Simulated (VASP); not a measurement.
# Al31MoP32 (a cell with a defect) in VASP: single point with PBEsol

Aim: the single point of Al31MoP32 (a cell with a defect) with PBEsol.

Program: VASP 6.6.1. These are calculated values, not measurements. Logs are shortened: lines on timing, memory, paths and dates and some standing lists are left out, and cuts for length are marked.

### 1 The cell of the first run

The cell holds a defect, 64 atoms: a = 10.940 Å, b = 10.940 Å, c = 10.940 Å, α = 90.00°, β = 90.00°, γ = 90.00°.

### 2 Single point, PBEsol

The input, INCAR:

```
SYSTEM = Al31MoP32
PREC = Accurate ; ENCUT = 400
EDIFF = 1E-6 ; ISMEAR = -1
SIGMA = 0.05 ; LREAL = Auto
LASPH = .TRUE. ; NELM = 120
ALGO = Normal ; ISIF = 2
LWAVE = .FALSE. ; LCHARG = .TRUE.
GGA = PS ; LELF = .TRUE.
LVHAR = .TRUE. ; NBANDS = 172
NELECT = 268.0 ; ISYM = 0
GGA_COMPAT = .FALSE.
```

The input, KPOINTS:

```
Automatic mesh
0
Gamma
  1 1 1
  0.25 0.25 0.25
```

The input, POSCAR:

```
Al31MoP32
1.0
   10.9400000000      0.0000000000      0.0000000000
    0.0000000000     10.9400000000      0.0000000000
    0.0000000000      0.0000000000     10.9400000000
Al Mo P
31 1 32
Direct
    0.0000460000      0.0005600000      0.9999060000
    0.0004360000      0.0009530000      0.5001540000
    0.0004970000      0.5007560000      0.0003080000
    0.9997180000      0.5002130000      0.4996400000
    0.5002160000      0.0007680000      0.0003570000
    0.4996510000      0.0001730000      0.4996270000
    0.4996980000      0.5001420000      0.9995050000
    0.2500410000      0.2505750000      0.9999090000
    0.2498130000      0.2502970000      0.5007630000
    0.2505020000      0.7501690000      0.9998040000
    0.2499610000      0.7483770000      0.4986770000
    0.7496880000      0.2508780000      0.9997910000
    0.7477920000      0.2504750000      0.4986800000
    0.7495400000      0.7500190000      0.0001360000
    0.7506130000      0.7510210000      0.4993640000
    0.2501120000      0.0004020000      0.2500450000
    0.2505670000      0.0003690000      0.7497970000
    0.2499730000      0.5013230000      0.2498140000
    0.2500560000      0.4991140000      0.7479470000
    0.7497760000      0.0003110000      0.2505080000
    0.7496360000      0.0005800000      0.7495800000
    0.7480470000      0.4990300000      0.2498880000
    0.7506860000      0.4998460000      0.7507490000
    0.0000930000      0.2505520000      0.2499910000
    0.9998360000      0.2509900000      0.7495310000
    0.9998470000      0.7502260000      0.2503950000
    0.0002780000      0.7501100000      0.7494970000
    0.5008530000      0.2503150000      0.2497380000
    0.4986560000      0.2503880000      0.7477890000
    0.4988040000      0.7482730000      0.2499850000
    0.4993690000      0.7510220000      0.7504290000
    0.5030510000      0.5034890000      0.5030410000
    0.1252430000      0.1255570000      0.1250850000
    0.1251250000      0.1254900000      0.6260080000
    0.1251180000      0.6264700000      0.1250500000
    0.1247250000      0.6253010000      0.6249140000
    0.6260170000      0.1254170000      0.1250040000
    0.6249210000      0.1250360000      0.6248950000
    0.6249630000      0.6252160000      0.1246070000
    0.6268780000      0.6271400000      0.6268020000
    0.3750200000      0.3755120000      0.1248720000
    0.3773050000      0.3777390000      0.6206650000
    0.3753460000      0.8757950000      0.1249130000
    0.3744460000      0.8752000000      0.6244260000
    0.8755120000      0.3757030000      0.1247380000
    0.8746270000      0.3750220000      0.6244090000
    0.8749750000      0.8755020000      0.1250130000
    0.8755470000      0.8759350000      0.6251150000
    0.3750320000      0.1255280000      0.3749310000
    0.3753580000      0.1254010000      0.8754610000
    0.3773480000      0.6212490000      0.3773460000
    0.3745210000      0.6250040000      0.8745970000
    0.8754380000      0.1255070000      0.3752960000
    0.8750060000      0.1256970000      0.8748180000
    0.8747310000      0.6249640000      0.3744090000
    0.8755650000      0.6257940000      0.8754330000
    0.1250310000      0.3755030000      0.3749220000
    0.1248790000      0.3757590000      0.8752900000
    0.1248880000      0.8758610000      0.3752840000
    0.1252210000      0.8754670000      0.8750000000
    0.6207040000      0.3777880000      0.3772020000
    0.6245000000      0.3748260000      0.8745940000
    0.6244920000      0.8751150000      0.3744650000
    0.6251660000      0.8758910000      0.8753930000
```

Potentials or basis: VASP PAW PBE potentials, release 64 (Al, Mo_sv, P).

Started as:

```bash
$ cat potpaw_PBE.64/Al/POTCAR potpaw_PBE.64/Mo_sv/POTCAR potpaw_PBE.64/P/POTCAR > POTCAR
$ mpirun -np 1 vasp_std > vasp.out
```

OUTCAR:

```text
SYSTEM = Al31MoP32
   PREC = Accurate
   ENCUT = 400
   EDIFF = 1E-6
   ISMEAR = -1
   LREAL = Auto
   LASPH = .TRUE.
   NELM = 120
   ISIF = 2
   GGA = PS
   NELECT = 268.0
   ISYM = 0

 ion  position               nearest neighbor table
   1  0.000  0.001  1.000-  60 2.37  47 2.37  54 2.37  33 2.37
   2  0.000  0.001  0.500-  53 2.36  59 2.36  48 2.37  34 2.37
   3  0.000  0.501  0.000-  58 2.36  45 2.37  56 2.37  35 2.37
   4  1.000  0.500  0.500-  57 2.37  55 2.37  46 2.37  36 2.37
   5  0.500  0.001  0.000-  50 2.36  43 2.36  64 2.37  37 2.37
   6  0.500  0.000  0.500-  49 2.37  44 2.37  63 2.37  38 2.37
[... 56 lines left out ...]
  63  0.624  0.875  0.374-  20 2.37   6 2.37  15 2.37  30 2.38
  64  0.625  0.876  0.875-   5 2.37  21 2.37  14 2.37  31 2.37

IMPORTANT INFORMATION: All symmetrisations will be switched off!
NOSYMM: (Re-)initialisation of all symmetry stuff for point group C_1.

----------------------------------------------------------------------------------------

                                     Primitive cell

  volume of cell :    1309.3386

  direct lattice vectors                    reciprocal lattice vectors
    10.940000000  0.000000000  0.000000000     0.091407678  0.000000000  0.000000000
     0.000000000 10.940000000  0.000000000     0.000000000  0.091407678  0.000000000
     0.000000000  0.000000000 10.940000000     0.000000000  0.000000000  0.091407678

  length of vectors
    10.940000000 10.940000000 10.940000000     0.091407678  0.091407678  0.091407678

  position of ions in fractional coordinates (direct lattice)
     0.000046000  0.000560000  0.999906000
     0.000436000  0.000953000  0.500154000
     0.000497000  0.500756000  0.000308000
     0.999718000  0.500213000  0.499640000
     0.500216000  0.000768000  0.000357000
     0.499651000  0.000173000  0.499627000
[... 56 lines left out ...]
     0.624492000  0.875115000  0.374465000
     0.625166000  0.875891000  0.875393000

  ion indices of the primitive-cell ions
   primitive index   ion index
                 1           1
                 2           2
                 3           3
                 4           4
                 5           5
                 6           6
[... 56 lines left out ...]
                63          63
                64          64

----------------------------------------------------------------------------------------

 KPOINTS: Automatic mesh

Automatic generation of k-mesh.
 Grid dimensions read from file:
 generate k-points for:    1    1    1

 Generating k-lattice:

  Cartesian coordinates                     Fractional coordinates (reciprocal lattice)
     0.091407678  0.000000000  0.000000000     1.000000000  0.000000000  0.000000000
     0.000000000  0.091407678  0.000000000     0.000000000  1.000000000  0.000000000
     0.000000000  0.000000000  0.091407678     0.000000000  0.000000000  1.000000000

  Length of vectors
     0.091407678  0.091407678  0.091407678

  Shift w.r.t. Gamma in fractional coordinates (k-lattice)
     0.250000000  0.250000000  0.250000000

 Subroutine IBZKPT returns following result:
 ===========================================

 Found      4 irreducible k-points:

 Following reciprocal coordinates:
            Coordinates               Weight
  0.250000  0.250000  0.250000      2.000000
 -0.250000  0.250000  0.250000      2.000000
 -0.250000 -0.250000  0.250000      2.000000
  0.250000 -0.250000  0.250000      2.000000
   k-points           NKPTS =      4   k-points in BZ     NKDIM =      4   number of bands    NBANDS=    172
   number of dos      NEDOS =    301   number of ions     NIONS =     64
   total plane-waves  NPLWV = 373248
   dimension x,y,z NGX =    72 NGY =   72 NGZ =   72
   dimension x,y,z NGXF=   144 NGYF=  144 NGZF=  144
   ions per type =              31   1  32
   NGX,Y,Z   is equivalent  to a cutoff of  10.94, 10.94, 10.94 a.u.
   NGXF,Y,Z  is equivalent  to a cutoff of  21.88, 21.88, 21.88 a.u.
 SYSTEM =  Al31MoP32
   PREC   = accura    normal or accurate (medium, high low for compatibility)
   ISTART =      0    job   : 0-new  1-cont  2-samecut
   ICHARG =      2    charge: 1-file 2-atom 10-const
   ISPIN  =      1    spin polarized calculation?
   LNONCOLLINEAR =      F non collinear calculations
   LSORBIT =      F    spin-orbit coupling
   LASPH  =      T    aspherical Exc in radial PAW
   ENCUT  =  400.0 eV  29.40 Ry    5.42 a.u.  17.84 17.84 17.84*2*pi/ulx,y,z
   NELM   =    120;   NELMIN=  2; NELMDL= -5     # of ELM steps
   EDIFF  = 0.1E-05   stopping-criterion for ELM
   LREAL  =      T    real-space projection
   EDIFFG = 0.1E-04   stopping-criterion for IOM
   NSW    =      0    number of steps for IOM
   IBRION =     -1    ionic relax: 0-MD 1-quasi-New 2-CG
   NFREE  =      0    steps in history (QN), initial steepest desc. (CG)
   ISIF   =      2    stress and relaxation
   ISYM   =      0    0-nonsym 1-usesym 2-fastsym
   POTIM  = 0.5000    time-step for ionic-motion
   TEBEG  =    0.0;   TEEND  =   0.0 temperature during run
   PSTRESS=    0.0 pullay stress
   NELECT =     268.0000    total number of electrons
   NUPDOWN=      -1.0000    fix difference up-down
   EMIN   =  10.00;   EMAX   =-10.00  energy-range for DOS
   EFERMI =   0.00;   METHOD = LEGACY
   ISMEAR =    -1;   SIGMA  =   0.05  broadening in eV -4-tet -1-fermi 0-gaus
   EFERMI_NEDOS =   21; number of points for ismear=-14 and -15
   IALGO  =     38    algorithm
   IMIX   =      4    mixing-type and parameters
     AMIX     =   0.40;   BMIX     =  1.00
     AMIX_MAG =   1.60;   BMIX_MAG =  1.00
  volume/ion in A,a.u.               =      20.46       138.06
  Fermi-wavevector in a.u.,A,eV,Ry     =   0.964797  1.823201 12.664745  0.930833
  Thomas-Fermi vector in A             =   2.094459
   LORBIT       =      0    0 simple, 1 ext, 2 COOP (PROOUT), +10 PAW based schemes
   GGA     = PS    functional components
   LHFCALC =     F    Hartree Fock is set to
   AEXX    =    0.0000 exact exchange contribution
   IVDW    =     0    specifies the selected vdW correction
   LEPSILON=     F    determine dielectric tensor
   LRPA    =     F    only Hartree local field effects (RPA)
 non-spin polarized calculation
  energy-cutoff  :      400.00
  volume of cell :     1309.34
 maximum number of plane-waves:     23790
   NGX = 35   NGY = 35   NGZ = 35

 number of electron     268.0000082 magnetization

 Free energy of the ion-electron system (eV)
  ---------------------------------------------------
  ext. energy  EPLUGINS =         0.00000000
  ---------------------------------------------------
  free energy    TOTEN  =      -350.55381493 eV

  energy without entropy =     -350.53187828  energy(sigma->0) =     -350.54284660

 E-fermi :   6.0642     XC(G=0):  -9.4022

 val. band max:        5.8480901304   @ k =   0.2500  -0.2500   0.2500
 cond. band min:       6.2451970311   @ k =   0.2500   0.2500   0.2500
 fundamental gap:      0.3971069007
 Fermi energy:         6.0641513648

 k-point     1 :       0.2500    0.2500    0.2500
  band No.  band energies     occupation
      1     -54.3367      2.00000
      2     -28.6137      2.00000
      3     -28.5501      2.00000
      4     -28.5496      2.00000
      5      -6.7999      2.00000
      6      -6.3729      2.00000
[... 138 lines left out ...]
    145       7.6095      0.00000
    146       7.6099      0.00000

 k-point     2 :      -0.2500    0.2500    0.2500
  band No.  band energies     occupation
      1     -54.3367      2.00000
      2     -28.6137      2.00000
      3     -28.5501      2.00000
      4     -28.5497      2.00000
      5      -6.7998      2.00000
      6      -6.3742      2.00000
[... 138 lines left out ...]
    145       7.6053      0.00000
    146       7.6083      0.00000

 k-point     3 :      -0.2500   -0.2500    0.2500
  band No.  band energies     occupation
      1     -54.3367      2.00000
      2     -28.6137      2.00000
      3     -28.5501      2.00000
      4     -28.5496      2.00000
      5      -6.7998      2.00000
      6      -6.3742      2.00000
[... 138 lines left out ...]
    145       7.6054      0.00000
    146       7.6080      0.00000

 k-point     4 :       0.2500   -0.2500    0.2500
  band No.  band energies     occupation
      1     -54.3367      2.00000
      2     -28.6137      2.00000
      3     -28.5501      2.00000
      4     -28.5497      2.00000
      5      -6.7998      2.00000
      6      -6.3743      2.00000
[... 138 lines left out ...]
    145       7.6055      0.00000
    146       7.6081      0.00000
 [bands above 146 left out]

------------------------ aborting loop because EDIFF is reached ----------------------------------------

  FORCE on cell =-STRESS in cart. coord.  units (eV):
  Direction    XX          YY          ZZ          XY          YZ          ZX
  --------------------------------------------------------------------------------------
  -------------------------------------------------------------------------------------
  Total        9.5504865      9.5568641      9.5507841     -0.6189432     -0.6427292     -0.6222300
  in kB       11.6864905     11.6942945     11.6868547     -0.7573723     -0.7864781     -0.7613942
  external PRESSURE =      11.6892132 kB  Pullay stress =       0.0000000 kB

 VOLUME and BASIS-vectors are now :
 -----------------------------------------------------------------------------
  energy-cutoff  :      400.00
  volume of cell :     1309.34
      direct lattice vectors                 reciprocal lattice vectors
    10.940000000  0.000000000  0.000000000     0.091407678  0.000000000  0.000000000
     0.000000000 10.940000000  0.000000000     0.000000000  0.091407678  0.000000000
     0.000000000  0.000000000 10.940000000     0.000000000  0.000000000  0.091407678

 POSITION                                       TOTAL-FORCE (eV/Angst)
 -----------------------------------------------------------------------------------
      0.00050      0.00613     10.93897        -0.002943     -0.000853      0.001067
      0.00477      0.01043      5.47168        -0.005831     -0.007131      0.031186
      0.00544      5.47827      0.00337        -0.007802      0.028427     -0.002634
     10.93691      5.47233      5.46606        -0.006052      0.007503      0.012420
      5.47236      0.00840      0.00391         0.030853     -0.002982     -0.001701
      5.46618      0.00189      5.46592         0.015998     -0.007682      0.011722
[... 56 lines left out ...]
      6.83194      9.57376      4.09665        -0.017814     -0.022131     -0.019386
      6.83932      9.58225      9.57680        -0.025035      0.019044      0.020568
 -----------------------------------------------------------------------------------
    total drift:                               -0.001185     -0.039041      0.002674

  FREE ENERGIE OF THE ION-ELECTRON SYSTEM (eV)
  ---------------------------------------------------
  free  energy   TOTEN  =      -350.5538149281 eV

  energy  without entropy=     -350.5318782805  energy(sigma->0) =     -350.54284660
```

It took 28 min on 1 thread of AMD EPYC 7R13, shared host; peak memory 0.96 GiB.

What came out:

```
Free energy   : -350.5538 eV
Largest force : 0.154 eV/Å
```

Forces in eV/Å, atoms in the order of the input:
```
Al  -0.003 -0.001  0.001
Al  -0.006 -0.007  0.031
Al  -0.008  0.028 -0.003
Al  -0.006  0.008  0.012
Al   0.031 -0.003 -0.002
Al   0.016 -0.008  0.012
Al   0.016  0.010 -0.001
Al   0.032  0.030 -0.004
Al   0.029  0.030 -0.066
Al   0.024  0.038 -0.004
Al   0.053  0.068 -0.013
Al   0.041  0.022 -0.007
Al   0.070  0.056 -0.014
Al   0.029  0.029 -0.006
Al   0.010  0.009  0.038
Al   0.032 -0.008  0.033
Al   0.021 -0.012  0.035
Al   0.026 -0.065  0.029
Al   0.054 -0.013  0.061
Al   0.040 -0.008  0.022
Al   0.026 -0.008  0.023
Al   0.067 -0.011  0.056
Al   0.009  0.039  0.002
Al  -0.009  0.028  0.029
Al  -0.009  0.025  0.039
Al  -0.009  0.039  0.020
Al  -0.007  0.027  0.028
Al  -0.066  0.029  0.024
Al  -0.011  0.054  0.069
Al  -0.015  0.069  0.048
Al   0.042  0.013  0.009
Mo  -0.053 -0.057 -0.061
P   -0.023 -0.015 -0.017
P   -0.016 -0.013 -0.038
P   -0.016 -0.034 -0.016
P   -0.044 -0.024 -0.028
P   -0.036 -0.012 -0.013
P   -0.028 -0.044 -0.030
P   -0.028 -0.023 -0.045
P   -0.079 -0.074 -0.078
P   -0.023 -0.027 -0.011
P    0.002  0.004  0.154
P   -0.027 -0.038 -0.008
P   -0.020 -0.026 -0.019
P   -0.037 -0.028 -0.007
P   -0.022 -0.022 -0.022
P   -0.010 -0.013  0.000
P    0.019  0.024 -0.025
P   -0.027 -0.017 -0.025
P   -0.029 -0.008 -0.040
P    0.004  0.150  0.003
P   -0.023 -0.023 -0.023
P   -0.038 -0.012 -0.032
P   -0.010 -0.011 -0.005
P   -0.028 -0.021 -0.023
P    0.021 -0.030  0.024
P   -0.012 -0.023 -0.021
P   -0.007 -0.030 -0.033
P   -0.007 -0.034 -0.032
P   -0.007 -0.012 -0.017
P    0.153  0.005  0.006
P   -0.024 -0.016 -0.023
P   -0.018 -0.022 -0.019
P   -0.025  0.019  0.021
```

Caveat: the cell carries a net charge on a neutralising background, which shifts energy and pressure; the cell is charged against a uniform background, so pressure and absolute levels hang on convention; the PAW data sets were made with another functional, which shifts forces and pressure a little.
